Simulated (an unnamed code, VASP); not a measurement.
**One calculation of In3GaN4, two programs**

```xyz
8
Lattice="5.3041 0.0000 0.0001 0.0000 3.2918 0.0000 -0.0034 0.0000 5.6980" Properties=species:S:1:pos:R:3 pbc="T T T"
In    2.6527    1.6459    0.9535
In    0.0020    1.6459    4.7567
In    0.0046    0.0000    1.8900
Ga    2.6467    0.0000    3.7961
N     0.5874    0.0000    3.7968
N     0.6489    1.6459    0.9525
N     3.3128    1.6459    4.7875
N     3.3043    0.0000    1.8593
```

Alike in both runs: task single point; functional PBEsol; k mesh 4 × 6 × 4; occupations gaussian, width 0.1 eV; no spin polarisation.

|  | VASP | unnamed code |
| --- | --- | --- |
| version | VASP 6.6.1 | unnamed code |
| potentials or method | VASP PAW PBE potentials, release 64 (In_d, Ga_d, N) | scalar-relativistic, plane waves, PAW |
| plane-wave cutoff (eV) | 600 | 420 |
| valence electrons in the cell | 72 | 72 |

The unnamed code gave:

```
gap on the k mesh at the Fermi level (eV) : 0.47
least direct gap on the mesh (eV)         : 0.47
rms of the force components (eV/Å)        : 1.381
```

Problem. Which values does VASP return?

Solution. gap on the k mesh at the Fermi level (eV): 0.47; least direct gap on the mesh (eV): 0.47; rms of the force components (eV/Å): 1.384.

VASP's potentials were made for PBE, not for PBEsol. Atom by atom the forces differ by 0.003 eV/Å (rms over components).

Cost of the runs:

- unnamed code: 2.1 s of wall time on 2 threads of an AMD EPYC 9R45 (Zen 5), started by `dft run input.yaml --threads 2 --pin off --max-ram 5120MiB --backend cpu --events-out ev --progress --plain --runs-dir out`.

Each run was timed once on a host shared with other jobs, which can slow it. A time includes anything else that the run computed. The unnamed code was a development build.
